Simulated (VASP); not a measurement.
# AlAg (P1) in VASP: single point with LDA

Aim: the single point of AlAg with LDA.

Program: VASP 6.6.1. These are calculated values, not measurements. Logs are shortened: lines on timing, memory, paths and dates and some standing lists are left out, and cuts for length are marked.

### Step 1. The cell of the first run

The typed cell holds 2 atoms: a = 2.926 Å, b = 2.926 Å, c = 4.428 Å, α = 90.00°, β = 90.00°, γ = 120.00°.

### Step 2. Single point, LDA

The input, INCAR:

```
PREC = Accurate
ENCUT = 520
EDIFF = 1E-7
ISMEAR = -1
SIGMA = 0.1
LREAL = F
LASPH = T
NELM = 60
ALGO = Normal
ISIF = 2
LWAVE = F
LCHARG = F
GGA = CA
NBANDS = 14
```

The input, KPOINTS:

```
Automatic mesh
0
Gamma
  7 7 4
```

The input, POSCAR:

```
AlAg
1.0
    2.9263865500      0.0000000000      0.0000000000
   -1.4631932800      2.5343251000      0.0000000000
    0.0000000000      0.0000000000      4.4276044300
Al Ag
1 1
Direct
   -0.0108298907     -0.0208174165      0.4935045869
    0.6769960945      0.2772148829      0.0201920836
```

Potentials or basis: VASP PAW LDA potentials, release 64 (Al, Ag).

Started as:

```console
> cat potpaw_LDA.64/Al/POTCAR potpaw_LDA.64/Ag/POTCAR > POTCAR
> mpirun -np 1 vasp_std > vasp.out
```

OUTCAR:

```text
PREC = Accurate
   ENCUT = 520
   EDIFF = 1E-7
   ISMEAR = -1
   LREAL = F
   LASPH = T
   NELM = 60
   ISIF = 2
   GGA = CA

 ion  position               nearest neighbor table
   1  0.989  0.979  0.494-   2 2.60   2 2.73   2 2.75   2 2.80   2 2.91   2 2.94
   2  0.677  0.277  0.020-   1 2.60   1 2.73   1 2.75   1 2.80   1 2.91   1 2.94

  LATTYP: Found a hexagonal cell.
 ALAT       =     2.9263865500
 C/A-ratio  =     1.5129937055

  Lattice vectors:

 A1 = (   2.9263865500,   0.0000000000,   0.0000000000)
 A2 = (  -1.4631932800,   2.5343251000,   0.0000000000)
 A3 = (   0.0000000000,   0.0000000000,   4.4276044300)

Analysis of symmetry for initial positions (statically):
=====================================================================
 Subroutine PRICEL returns:
 Original cell was already a primitive cell.

 Routine SETGRP: Setting up the symmetry group for a
 hexagonal supercell.

 Subroutine GETGRP returns: Found  1 space group operations
 (whereof  1 operations were pure point group operations)
 out of a pool of 24 trial point group operations.

The static configuration has the point symmetry C_1 .

Analysis of symmetry for dynamics (positions and initial velocities):
=====================================================================
 Subroutine PRICEL returns:
 Original cell was already a primitive cell.

 Routine SETGRP: Setting up the symmetry group for a
 hexagonal supercell.

 Subroutine GETGRP returns: Found  1 space group operations
 (whereof  1 operations were pure point group operations)
 out of a pool of 24 trial point group operations.

The dynamic configuration has the point symmetry C_1 .

 Subroutine INISYM returns: Found  1 space group operations
 (whereof  1 operations are pure point group operations),
 and found     1 'primitive' translations

----------------------------------------------------------------------------------------

                                     Primitive cell

  volume of cell :      32.8370

  direct lattice vectors                    reciprocal lattice vectors
     2.926386550  0.000000000  0.000000000     0.341718356  0.197291185  0.000000000
    -1.463193280  2.534325100  0.000000000     0.000000000  0.394582368  0.000000000
     0.000000000  0.000000000  4.427604430     0.000000000  0.000000000  0.225855768

  length of vectors
     2.926386550  2.926386558  4.427604430     0.394582369  0.394582368  0.225855768

  position of ions in fractional coordinates (direct lattice)
     0.989170109  0.979182583  0.493504587
     0.676996094  0.277214883  0.020192084

  ion indices of the primitive-cell ions
   primitive index   ion index
                 1           1
                 2           2

----------------------------------------------------------------------------------------

 KPOINTS: Automatic mesh

Automatic generation of k-mesh.
 Grid dimensions read from file:
 generate k-points for:    7    7    4

 Generating k-lattice:

  Cartesian coordinates                     Fractional coordinates (reciprocal lattice)
     0.048816908  0.028184455  0.000000000     0.142857143  0.000000000  0.000000000
     0.000000000  0.056368910  0.000000000     0.000000000  0.142857143  0.000000000
     0.000000000  0.000000000  0.056463942     0.000000000  0.000000000  0.250000000

  Length of vectors
     0.056368910  0.056368910  0.056463942

  Shift w.r.t. Gamma in fractional coordinates (k-lattice)
     0.000000000  0.000000000  0.000000000

 Subroutine IBZKPT returns following result:
 ===========================================

 Found     99 irreducible k-points:

 Following reciprocal coordinates:
            Coordinates               Weight
  0.000000  0.000000  0.000000      1.000000
  0.142857 -0.000000  0.000000      2.000000
  0.000000  0.142857  0.000000      2.000000
 -0.142857  0.142857  0.000000      2.000000
  0.285714 -0.000000  0.000000      2.000000
  0.000000  0.285714  0.000000      2.000000
[... 16 lines left out ...]
  0.285714  0.285714  0.000000      2.000000
 -0.285714 -0.428571  0.000000      2.000000
 [... further k-points ...]
   k-points           NKPTS =     99   k-points in BZ     NKDIM =     99   number of bands    NBANDS=     14
   number of dos      NEDOS =    301   number of ions     NIONS =      2
   total plane-waves  NPLWV =  20736
   dimension x,y,z NGX =    24 NGY =   24 NGZ =   36
   dimension x,y,z NGXF=    48 NGYF=   48 NGZF=   72
   ions per type =               1   1
   NGX,Y,Z   is equivalent  to a cutoff of  13.63, 13.63, 13.52 a.u.
   NGXF,Y,Z  is equivalent  to a cutoff of  27.27, 27.27, 27.03 a.u.
 SYSTEM =  unknown system
   PREC   = accura    normal or accurate (medium, high low for compatibility)
   ISTART =      0    job   : 0-new  1-cont  2-samecut
   ICHARG =      2    charge: 1-file 2-atom 10-const
   ISPIN  =      1    spin polarized calculation?
   LNONCOLLINEAR =      F non collinear calculations
   LSORBIT =      F    spin-orbit coupling
   LASPH  =      T    aspherical Exc in radial PAW
   ENCUT  =  520.0 eV  38.22 Ry    6.18 a.u.   5.44  5.44  8.23*2*pi/ulx,y,z
   NELM   =     60;   NELMIN=  2; NELMDL= -5     # of ELM steps
   EDIFF  = 0.1E-06   stopping-criterion for ELM
   LREAL  =      F    real-space projection
   EDIFFG = 0.1E-05   stopping-criterion for IOM
   NSW    =      0    number of steps for IOM
   IBRION =     -1    ionic relax: 0-MD 1-quasi-New 2-CG
   NFREE  =      0    steps in history (QN), initial steepest desc. (CG)
   ISIF   =      2    stress and relaxation
   ISYM   =      2    0-nonsym 1-usesym 2-fastsym
   POTIM  = 0.5000    time-step for ionic-motion
   TEBEG  =    0.0;   TEEND  =   0.0 temperature during run
   PSTRESS=    0.0 pullay stress
   NELECT =      14.0000    total number of electrons
   NUPDOWN=      -1.0000    fix difference up-down
   EMIN   =  10.00;   EMAX   =-10.00  energy-range for DOS
   EFERMI =   0.00;   METHOD = LEGACY
   ISMEAR =    -1;   SIGMA  =   0.10  broadening in eV -4-tet -1-fermi 0-gaus
   EFERMI_NEDOS =   21; number of points for ismear=-14 and -15
   IALGO  =     38    algorithm
   IMIX   =      4    mixing-type and parameters
     AMIX     =   0.40;   BMIX     =  1.00
     AMIX_MAG =   1.60;   BMIX_MAG =  1.00
  volume/ion in A,a.u.               =      16.42       110.80
  Fermi-wavevector in a.u.,A,eV,Ry     =   1.232149  2.328424 20.656245  1.518191
  Thomas-Fermi vector in A             =   2.366931
   LORBIT       =      0    0 simple, 1 ext, 2 COOP (PROOUT), +10 PAW based schemes
   GGA     = CA    functional components
   LHFCALC =     F    Hartree Fock is set to
   AEXX    =    0.0000 exact exchange contribution
   IVDW    =     0    specifies the selected vdW correction
   LEPSILON=     F    determine dielectric tensor
   LRPA    =     F    only Hartree local field effects (RPA)
 non-spin polarized calculation
  energy-cutoff  :      520.00
  volume of cell :       32.84
 maximum number of plane-waves:       910
 NGX is ok and might be reduce to    24
   NGX = 11   NGY = 11   NGZ = 17

 number of electron      13.9999998 magnetization

 Free energy of the ion-electron system (eV)
  ---------------------------------------------------
  ext. energy  EPLUGINS =         0.00000000
  ---------------------------------------------------
  free energy    TOTEN  =        -8.03957766 eV

  energy without entropy =       -8.01934278  energy(sigma->0) =       -8.02946022

 E-fermi :   8.8483     XC(G=0): -11.5838

 val. band max:        8.7685136871   @ k =  -0.4286   0.4286   0.5000
 cond. band min:       8.9032223274   @ k =   0.0000   0.2857   0.0000
 fundamental gap:      0.1347086404
 Fermi energy:         8.8483274788

 k-point     1 :       0.0000    0.0000    0.0000
  band No.  band energies     occupation
      1      -1.5929      2.00000
      2       1.8552      2.00000
      3       3.1400      2.00000
      4       3.1541      2.00000
      5       3.8783      2.00000
      6       3.9588      2.00000
      7       6.1022      2.00000
      8       9.0045      0.34692
      9      19.5800      0.00000
     10      19.7998      0.00000
     11      20.4861      0.00000
     12      20.5824      0.00000
     13      21.5736      0.00000
     14      24.5623      0.00000

 k-point     2 :       0.1429   -0.0000    0.0000
  band No.  band energies     occupation
      1      -1.1202      2.00000
      2       2.1273      2.00000
      3       3.0083      2.00000
      4       3.3614      2.00000
      5       3.4166      2.00000
      6       3.8483      2.00000
      7       7.0575      2.00000
      8       9.2599      0.03209
      9      15.6774      0.00000
     10      17.6171      0.00000
     11      19.5838      0.00000
     12      22.1878      0.00000
     13      23.3709      0.00000
     14      23.6556      0.00000

 k-point     3 :       0.0000    0.1429    0.0000
  band No.  band energies     occupation
      1      -1.1209      2.00000
      2       2.1256      2.00000
      3       3.0088      2.00000
      4       3.3751      2.00000
      5       3.4183      2.00000
      6       3.8371      2.00000
      7       7.0526      2.00000
      8       9.2586      0.03252
      9      15.6894      0.00000
     10      17.6006      0.00000
     11      19.5944      0.00000
     12      22.1669      0.00000
     13      23.3770      0.00000
     14      23.6379      0.00000
[... 324 lines left out ...]
 k-point    23 :       0.2857    0.2857    0.0000
  band No.  band energies     occupation
      1       2.3684      2.00000
      2       2.6054      2.00000
      3       2.6575      2.00000
      4       2.9778      2.00000
      5       3.1699      2.00000
      6       6.0679      2.00000
      7       8.4904      1.94570
      8       8.6672      1.71896
      9      12.6175      0.00000
     10      13.8937      0.00000
     11      15.6995      0.00000
     12      17.3713      0.00000
     13      17.6064      0.00000
     14      17.7761      0.00000

 k-point    24 :      -0.2857   -0.4286    0.0000
  band No.  band energies     occupation
      1       2.3406      2.00000
      2       2.5723      2.00000
      3       2.6618      2.00000
      4       3.0489      2.00000
      5       3.1680      2.00000
      6       6.0569      2.00000
      7       8.4730      1.95418
      8       8.6631      1.72873
      9      12.7479      0.00000
     10      13.8893      0.00000
     11      15.5463      0.00000
     12      17.3550      0.00000
     13      17.5868      0.00000
     14      17.8630      0.00000

 [... further k-points ...]

------------------------ aborting loop because EDIFF is reached ----------------------------------------

  FORCE on cell =-STRESS in cart. coord.  units (eV):
  Direction    XX          YY          ZZ          XY          YZ          ZX
  --------------------------------------------------------------------------------------
  -------------------------------------------------------------------------------------
  Total       -0.5175267     -0.5527448     -1.2131488     -0.0239616     -0.1051498      0.1506387
  in kB      -25.2511133    -26.9694689    -59.1918375     -1.1691333     -5.1304569      7.3499482
  external PRESSURE =     -37.1374733 kB  Pullay stress =       0.0000000 kB

 VOLUME and BASIS-vectors are now :
 -----------------------------------------------------------------------------
  energy-cutoff  :      520.00
  volume of cell :       32.84
      direct lattice vectors                 reciprocal lattice vectors
     2.926386550  0.000000000  0.000000000     0.341718356  0.197291185  0.000000000
    -1.463193280  2.534325100  0.000000000     0.000000000  0.394582368  0.000000000
     0.000000000  0.000000000  4.427604430     0.000000000  0.000000000  0.225855768

 POSITION                                       TOTAL-FORCE (eV/Angst)
 -----------------------------------------------------------------------------------
      1.46196      2.48157      2.18504         0.173655     -0.120880      0.569064
      1.57553      0.70255      0.08940        -0.173655      0.120880     -0.569064
 -----------------------------------------------------------------------------------
    total drift:                               -0.000077     -0.000031     -0.000042

  FREE ENERGIE OF THE ION-ELECTRON SYSTEM (eV)
  ---------------------------------------------------
  free  energy   TOTEN  =        -8.0395776590 eV

  energy  without entropy=       -8.0193427816  energy(sigma->0) =       -8.02946022
```

Wall time 48 s (1 thread of Intel Xeon 8259CL, shared host); peak memory 0.17 GiB.

What came out:

| Property | Result |
| --- | --- |
| Free energy | -8.0396 eV |
| Pressure | -3.7 GPa |
| Largest force | 0.607 eV/Å |
| Band gap on the k mesh | zero (band 7 reaches 9.40 eV, above the bottom of band 8 at 8.33 eV) |

Forces in eV/Å, atoms in the order of the input:
```
Al   0.174 -0.121  0.569
Ag  -0.174  0.121 -0.569
```

Stress tensor (GPa, compression positive):
```
-2.53 -0.12  0.73
-0.12 -2.70 -0.51
 0.73 -0.51 -5.92
```

Levels at points of the mesh, in eV from the Fermi level:
| k point | band 4 | band 5 | band 6 | band 7 | band 8 | band 9 | band 10 | band 11 |
| --- | --- | --- | --- | --- | --- | --- | --- | --- |
| (0.00, 0.00, 0.00) | -5.69 | -4.97 | -4.89 | -2.75 | 0.16 | 10.73 | 10.95 | 11.64 |
| (0.00, 0.00, 0.50) | -5.70 | -5.69 | -5.00 | -4.93 | 6.56 | 9.46 | 11.15 | 11.30 |
